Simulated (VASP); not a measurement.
A run of VASP 6.6.1:

The input INCAR:

```
SYSTEM = W2O
PREC     = Accurate       ! precision mode
ENCUT    = 600            ! plane-wave cutoff, eV
EDIFF    = 1E-6           ! SCF threshold, eV
ISMEAR   = 0              ! smearing method
SIGMA    = 0.1            ! smearing width, eV
LREAL    = .False.        ! projectors in reciprocal space
LASPH    = .True.         ! aspherical terms in the spheres
NELM     = 120            ! most SCF steps
ALGO     = Normal         ! electronic algorithm
ISIF     = 2              ! what is computed and relaxed
LWAVE    = .False.        ! write WAVECAR
LCHARG   = .False.        ! write CHGCAR
GGA      = PE             ! functional
NBANDS   = 43             ! bands
GGA_COMPAT= .False.
```

KPOINTS

```
Automatic mesh
0
Gamma
  6 6 2
  0 0 0
```

POSCAR

```
W2O
1.0
    2.9346077133      0.0000000000      0.0000000000
   -1.4673038566      2.5414448299      0.0000000000
    0.0000000000      0.0000000000     10.1965083321
W O
4 2
Direct
    0.3333333333      0.6666666667      0.6008080530
    0.6666666667      0.3333333333      0.1008080530
    0.3333333333      0.6666666667      0.8991919470
    0.6666666667      0.3333333333      0.3991919470
    0.3333333333      0.6666666667      0.2500000000
    0.6666666667      0.3333333333      0.7500000000
```

Potentials or basis: VASP PAW PBE potentials, release 64 (W_sv, O).

Command:

```console
$ cat potpaw_PBE.64/W_sv/POTCAR potpaw_PBE.64/O/POTCAR > POTCAR
$ mpirun -np 1 vasp_std > vasp.out
```

Hardware: 1 thread of Intel Xeon 8481C, with other jobs on the host.

How long does it take, and how much memory?

Run time: 54 s on 1 thread of Intel Xeon 8481C, with other jobs on the host, peak memory 0.22 GiB. Counts: scf iterations 14, k points 14.
